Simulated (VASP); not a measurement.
# ZnS (an interface model) in VASP: single point with PBE

Aim: the single point of ZnS (an interface model) with PBE.

Everything below comes from runs of VASP 6.6.1. Logs are shortened: lines on timing, memory, paths and dates and some standing lists are left out, and cuts for length are marked.

## 1. The cell of the first run

The cell holds layers of an interface, 16 atoms: a = 3.849 Å, b = 3.849 Å, c = 25.143 Å, α = 90.00°, β = 90.00°, γ = 120.00°.

## 2. Single point, PBE

Contents of INCAR:

```
ALGO = Normal
EDIFF = 1E-6
ENCUT = 400
GGA = PE
GGA_COMPAT = False
ISIF = 2
ISMEAR = 0
LASPH = True
LCHARG = False
LREAL = False
LWAVE = False
NBANDS = 86
NELM = 120
PREC = Accurate
SIGMA = 0.03
```

Contents of KPOINTS:

```
k-points
0
Gamma
  9 9 2
```

Contents of POSCAR:

```
ZnS
1.0
    3.8492409039      0.0000000000      0.0000000000
   -1.9246204519      3.3335404080      0.0000000000
    0.0000000000      0.0000000000     25.1431336698
Zn S
8 8
Direct
    0.0000000000      0.0000000000      0.0000074797
    0.3333333333      0.6666666667      0.1250726307
    0.6666666667      0.3333333333      0.2499907020
    0.0000000000      0.0000000000      0.3749205903
    0.3333333333      0.6666666667      0.5000074797
    0.0000000000      0.0000000000      0.6250726307
    0.6666666667      0.3333333333      0.7499907020
    0.3333333333      0.6666666667      0.8749205903
    0.0000000000      0.0000000000      0.0938468635
    0.3333333333      0.6666666667      0.2187903227
    0.6666666667      0.3333333333      0.3437216193
    0.0000000000      0.0000000000      0.4686502204
    0.3333333333      0.6666666667      0.5938468635
    0.0000000000      0.0000000000      0.7187903227
    0.6666666667      0.3333333333      0.8437216193
    0.3333333333      0.6666666667      0.9686502204
```

Potentials or basis: VASP PAW PBE potentials, release 64 (Zn, S).

On the command line:

```sh
$ cat potpaw_PBE.64/Zn/POTCAR potpaw_PBE.64/S/POTCAR > POTCAR
$ mpirun -np 1 vasp_std > vasp.out
```

OUTCAR:

```text
EDIFF = 1E-6
   ENCUT = 400
   GGA = PE
   ISIF = 2
   ISMEAR = 0
   LASPH = True
   LREAL = False
   NELM = 120
   PREC = Accurate

 ion  position               nearest neighbor table
   1  0.000  0.000  0.000-  16 2.36  16 2.36  16 2.36   9 2.36
   2  0.333  0.667  0.125-  10 2.36   9 2.36   9 2.36   9 2.36
   3  0.667  0.333  0.250-  11 2.36  10 2.36  10 2.36  10 2.36
   4  0.000  0.000  0.375-  12 2.36  11 2.36  11 2.36  11 2.36
   5  0.333  0.667  0.500-  12 2.36  12 2.36  12 2.36  13 2.36
   6  0.000  0.000  0.625-  14 2.36  13 2.36  13 2.36  13 2.36
[... 8 lines left out ...]
  15  0.667  0.333  0.844-   7 2.36   8 2.36   8 2.36   8 2.36
  16  0.333  0.667  0.969-   8 2.36   1 2.36   1 2.36   1 2.36

  LATTYP: Found a hexagonal cell.
 ALAT       =     3.8492409039
 C/A-ratio  =     6.5319719647

  Lattice vectors:

 A1 = (   3.8492409039,   0.0000000000,   0.0000000000)
 A2 = (  -1.9246204519,   3.3335404080,   0.0000000000)
 A3 = (   0.0000000000,   0.0000000000,  25.1431336698)

Analysis of symmetry for initial positions (statically):
=====================================================================
 Subroutine PRICEL returns:
 Original cell was already a primitive cell.

 Routine SETGRP: Setting up the symmetry group for a
 hexagonal supercell.

 Subroutine GETGRP returns: Found 12 space group operations
 (whereof  6 operations were pure point group operations)
 out of a pool of 24 trial point group operations.

The static configuration has the point symmetry C_3v.
 The point group associated with its full space group is C_6v.

Analysis of symmetry for dynamics (positions and initial velocities):
=====================================================================
 Subroutine PRICEL returns:
 Original cell was already a primitive cell.

 Routine SETGRP: Setting up the symmetry group for a
 hexagonal supercell.

 Subroutine GETGRP returns: Found 12 space group operations
 (whereof  6 operations were pure point group operations)
 out of a pool of 24 trial point group operations.

The dynamic configuration has the point symmetry C_3v.
 The point group associated with its full space group is C_6v.

 Subroutine INISYM returns: Found 12 space group operations
 (whereof  6 operations are pure point group operations),
 and found     1 'primitive' translations

----------------------------------------------------------------------------------------

                                     Primitive cell

  volume of cell :     322.6266

  direct lattice vectors                    reciprocal lattice vectors
     3.849240904  0.000000000  0.000000000     0.259791482  0.149990682  0.000000000
    -1.924620452  3.333540408  0.000000000     0.000000000  0.299981364  0.000000000
     0.000000000  0.000000000 25.143133670     0.000000000  0.000000000  0.039772290

  length of vectors
     3.849240904  3.849240904 25.143133670     0.299981364  0.299981364  0.039772290

  position of ions in fractional coordinates (direct lattice)
     0.000000000  0.000000000  0.000007480
     0.333333333  0.666666667  0.125072631
     0.666666667  0.333333333  0.249990702
     0.000000000  0.000000000  0.374920590
     0.333333333  0.666666667  0.500007480
     0.000000000  0.000000000  0.625072631
[... 8 lines left out ...]
     0.666666667  0.333333333  0.843721619
     0.333333333  0.666666667  0.968650220

  ion indices of the primitive-cell ions
   primitive index   ion index
                 1           1
                 2           2
                 3           3
                 4           4
                 5           5
                 6           6
[... 8 lines left out ...]
                15          15
                16          16

----------------------------------------------------------------------------------------

 KPOINTS: k-points

Automatic generation of k-mesh.
 Grid dimensions read from file:
 generate k-points for:    9    9    2

 Generating k-lattice:

  Cartesian coordinates                     Fractional coordinates (reciprocal lattice)
     0.028865720  0.016665631  0.000000000     0.111111111 -0.000000000  0.000000000
     0.000000000  0.033331263  0.000000000     0.000000000  0.111111111  0.000000000
     0.000000000  0.000000000  0.019886145     0.000000000  0.000000000  0.500000000

  Length of vectors
     0.033331263  0.033331263  0.019886145

  Shift w.r.t. Gamma in fractional coordinates (k-lattice)
     0.000000000  0.000000000  0.000000000

 Subroutine IBZKPT returns following result:
 ===========================================

 Found     24 irreducible k-points:

 Following reciprocal coordinates:
            Coordinates               Weight
  0.000000  0.000000  0.000000      1.000000
  0.111111  0.000000  0.000000      6.000000
  0.222222  0.000000  0.000000      6.000000
  0.333333 -0.000000  0.000000      6.000000
  0.444444  0.000000  0.000000      6.000000
  0.111111  0.111111  0.000000      6.000000
[... 16 lines left out ...]
  0.333333  0.222222  0.500000     12.000000
  0.333333  0.333333  0.500000      2.000000
   k-points           NKPTS =     24   k-points in BZ     NKDIM =     24   number of bands    NBANDS=     86
   number of dos      NEDOS =    301   number of ions     NIONS =     16
   total plane-waves  NPLWV = 131712
   dimension x,y,z NGX =    28 NGY =   28 NGZ =  168
   dimension x,y,z NGXF=    56 NGYF=   56 NGZF=  336
   ions per type =               8   8
   NGX,Y,Z   is equivalent  to a cutoff of  12.09, 12.09, 11.11 a.u.
   NGXF,Y,Z  is equivalent  to a cutoff of  24.19, 24.19, 22.22 a.u.
 SYSTEM =  unknown system
   PREC   = accura    normal or accurate (medium, high low for compatibility)
   ISTART =      0    job   : 0-new  1-cont  2-samecut
   ICHARG =      2    charge: 1-file 2-atom 10-const
   ISPIN  =      1    spin polarized calculation?
   LNONCOLLINEAR =      F non collinear calculations
   LSORBIT =      F    spin-orbit coupling
   LASPH  =      T    aspherical Exc in radial PAW
   ENCUT  =  400.0 eV  29.40 Ry    5.42 a.u.   6.28  6.28 41.00*2*pi/ulx,y,z
   NELM   =    120;   NELMIN=  2; NELMDL= -5     # of ELM steps
   EDIFF  = 0.1E-05   stopping-criterion for ELM
   LREAL  =      F    real-space projection
   EDIFFG = 0.1E-04   stopping-criterion for IOM
   NSW    =      0    number of steps for IOM
   IBRION =     -1    ionic relax: 0-MD 1-quasi-New 2-CG
   NFREE  =      0    steps in history (QN), initial steepest desc. (CG)
   ISIF   =      2    stress and relaxation
   ISYM   =      2    0-nonsym 1-usesym 2-fastsym
   POTIM  = 0.5000    time-step for ionic-motion
   TEBEG  =    0.0;   TEEND  =   0.0 temperature during run
   PSTRESS=    0.0 pullay stress
   NELECT =     144.0000    total number of electrons
   NUPDOWN=      -1.0000    fix difference up-down
   EMIN   =  10.00;   EMAX   =-10.00  energy-range for DOS
   EFERMI =   0.00;   METHOD = LEGACY
   ISMEAR =     0;   SIGMA  =   0.03  broadening in eV -4-tet -1-fermi 0-gaus
   EFERMI_NEDOS =   21; number of points for ismear=-14 and -15
   IALGO  =     38    algorithm
   IMIX   =      4    mixing-type and parameters
     AMIX     =   0.40;   BMIX     =  1.00
     AMIX_MAG =   1.60;   BMIX_MAG =  1.00
  volume/ion in A,a.u.               =      20.16       136.07
  Fermi-wavevector in a.u.,A,eV,Ry     =   1.251110  2.364256 21.296885  1.565277
  Thomas-Fermi vector in A             =   2.385073
   LORBIT       =      0    0 simple, 1 ext, 2 COOP (PROOUT), +10 PAW based schemes
   GGA     = PE    functional components
   LHFCALC =     F    Hartree Fock is set to
   AEXX    =    0.0000 exact exchange contribution
   IVDW    =     0    specifies the selected vdW correction
   LEPSILON=     F    determine dielectric tensor
   LRPA    =     F    only Hartree local field effects (RPA)
 non-spin polarized calculation
 Gauss-broadening in eV      SIGMA  =   0.03
  energy-cutoff  :      400.00
  volume of cell :      322.63
 maximum number of plane-waves:      5903
 NGX is ok and might be reduce to    28
   NGX = 13   NGY = 13   NGZ = 83

 number of electron     143.9999841 magnetization

 Free energy of the ion-electron system (eV)
  ---------------------------------------------------
  ext. energy  EPLUGINS =         0.00000000
  ---------------------------------------------------
  free energy    TOTEN  =       -54.79788755 eV

  energy without entropy =      -54.79788755  energy(sigma->0) =      -54.79788755

 E-fermi :   2.0598     XC(G=0):  -9.5260

 val. band max:        1.9083629383   @ k =   0.0000   0.0000   0.0000
 cond. band min:       3.9436453245   @ k =   0.0000   0.0000   0.0000
 fundamental gap:      2.0352823862
 Fermi energy:         2.0597983796

 k-point     1 :       0.0000    0.0000    0.0000
  band No.  band energies     occupation
      1     -11.0872      2.00000
      2     -10.9772      2.00000
      3     -10.9716      2.00000
      4     -10.6826      2.00000
      5     -10.6785      2.00000
      6     -10.3523      2.00000
[... 76 lines left out ...]
     83       8.2819      0.00000
     84       8.2836      0.00000

 k-point     2 :       0.1111    0.0000    0.0000
  band No.  band energies     occupation
      1     -11.0076      2.00000
      2     -10.9011      2.00000
      3     -10.8957      2.00000
      4     -10.6171      2.00000
      5     -10.6130      2.00000
      6     -10.3011      2.00000
[... 1903 lines left out ...]
     83       7.7315      0.00000
     84       7.7315      0.00000

 k-point    24 :       0.3333    0.3333    0.5000
  band No.  band energies     occupation
      1      -9.9819      2.00000
      2      -9.9819      2.00000
      3      -9.9797      2.00000
      4      -9.9796      2.00000
      5      -9.9741      2.00000
      6      -9.9741      2.00000
[... 76 lines left out ...]
     83       8.1463      0.00000
     84       8.1463      0.00000
 [bands above 84 left out]

------------------------ aborting loop because EDIFF is reached ----------------------------------------

  FORCE on cell =-STRESS in cart. coord.  units (eV):
  Direction    XX          YY          ZZ          XY          YZ          ZX
  --------------------------------------------------------------------------------------
  -------------------------------------------------------------------------------------
  Total        0.1832051      0.1832051      0.4050500      0.0000000      0.0000000      0.0000000
  in kB        0.9098043      0.9098043      2.0114953      0.0000000      0.0000000      0.0000000
  external PRESSURE =       1.2770346 kB  Pullay stress =       0.0000000 kB

 VOLUME and BASIS-vectors are now :
 -----------------------------------------------------------------------------
  energy-cutoff  :      400.00
  volume of cell :      322.63
      direct lattice vectors                 reciprocal lattice vectors
     3.849240904  0.000000000  0.000000000     0.259791482  0.149990682  0.000000000
    -1.924620452  3.333540408  0.000000000     0.000000000  0.299981364  0.000000000
     0.000000000  0.000000000 25.143133670     0.000000000  0.000000000  0.039772290

 POSITION                                       TOTAL-FORCE (eV/Angst)
 -----------------------------------------------------------------------------------
      0.00000      0.00000      0.00019         0.000000     -0.000000     -0.005059
     -0.00000      2.22236      3.14472        -0.000000     -0.000000      0.002160
      1.92462      1.11118      6.28555         0.000000     -0.000000     -0.000818
      0.00000      0.00000      9.42668         0.000000     -0.000000     -0.000317
     -0.00000      2.22236     12.57175         0.000000      0.000000     -0.005059
      0.00000      0.00000     15.71628         0.000000     -0.000000      0.002160
[... 8 lines left out ...]
      1.92462      1.11118     21.21381        -0.000000     -0.000000      0.000902
     -0.00000      2.22236     24.35490        -0.000000      0.000000     -0.004604
 -----------------------------------------------------------------------------------
    total drift:                               -0.000006     -0.000000      0.005799

  FREE ENERGIE OF THE ION-ELECTRON SYSTEM (eV)
  ---------------------------------------------------
  free  energy   TOTEN  =       -54.7978875514 eV

  energy  without entropy=      -54.7978875514  energy(sigma->0) =      -54.79788755
```

It took 24 min on 1 thread of Intel Xeon 8259CL, shared host; peak memory 0.54 GiB.

Results:

- Free energy: -54.7979 eV
- Pressure: 0.1 GPa
- Largest force: 0.009 eV/Å
- Band gap on the k mesh: 2.04 eV

Forces in eV/Å, atoms in the order of the input:
```
Zn   0.000  0.000 -0.005
Zn   0.000  0.000  0.002
Zn   0.000  0.000 -0.001
Zn   0.000  0.000  0.000
Zn   0.000  0.000 -0.005
Zn   0.000  0.000  0.002
Zn   0.000  0.000 -0.001
Zn   0.000  0.000  0.000
S    0.000  0.000  0.009
S    0.000  0.000 -0.001
S    0.000  0.000  0.001
S    0.000  0.000 -0.005
S    0.000  0.000  0.009
S    0.000  0.000 -0.001
S    0.000  0.000  0.001
S    0.000  0.000 -0.005
```

Stress tensor (GPa, compression positive):
```
0.09 0.00 0.00
0.00 0.09 0.00
0.00 0.00 0.20
```

Levels at points of the mesh, in eV from the valence-band top:
| k point | band 69 | band 70 | band 71 | band 72 | band 73 | band 74 | band 75 | band 76 |
| --- | --- | --- | --- | --- | --- | --- | --- | --- |
| (0.00, 0.00, 0.00) | -0.14 | -0.01 | 0.00 | 0.00 | 2.04 | 2.84 | 2.91 | 3.19 |
| (0.00, 0.00, 0.50) | -0.04 | -0.04 | -0.04 | -0.04 | 2.33 | 2.33 | 3.21 | 3.21 |
